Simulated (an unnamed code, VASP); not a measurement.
# One calculation of Mn2V, two programs

```xyz
6
Lattice="0.0000 3.3175 3.3175 3.3175 0.0000 3.3175 3.3175 3.3175 0.0000" Properties=species:S:1:pos:R:3 pbc="T T T"
V     0.0000    0.0000    0.0000
V     1.6587    1.6587    1.6587
Mn    4.1469    4.1469    4.1469
Mn    4.1469    2.4881    2.4881
Mn    2.4881    2.4881    4.1469
Mn    2.4881    4.1469    2.4881
```

Alike in both runs: task single point; functional RPBE; k mesh 5 × 5 × 5; no spin polarisation; Hubbard terms Mn d U = 2.0 eV.

```csv
,VASP,unnamed code
version,VASP 6.6.1,unnamed code
potentials or method,"VASP PAW PBE potentials, release 64 (V_sv, Mn_pv)",PAW plane waves
plane-wave cutoff (eV),500,420
occupations,"fermi-dirac, width 0.1 eV",fermi-dirac
valence electrons in the cell,78,86
```

```csv
,VASP,unnamed code,unnamed code less VASP
gap on the k mesh at the Fermi level (eV),none,none,-
pressure (GPa),-2.0,-2.1,-0.16
```

VASP's potentials were made for PBE, not for RPBE. The programs project onto different local orbitals, so the same U acts differently, and such runs can settle in different states. A gap of «none» marks a metal or a gap that the smearing closes. VASP's potentials hold 78 valence electrons a cell and the unnamed code's 86, so a difference there can come from the potentials and not from the codes. The unnamed code's warnings: filled band counts differ across k points.
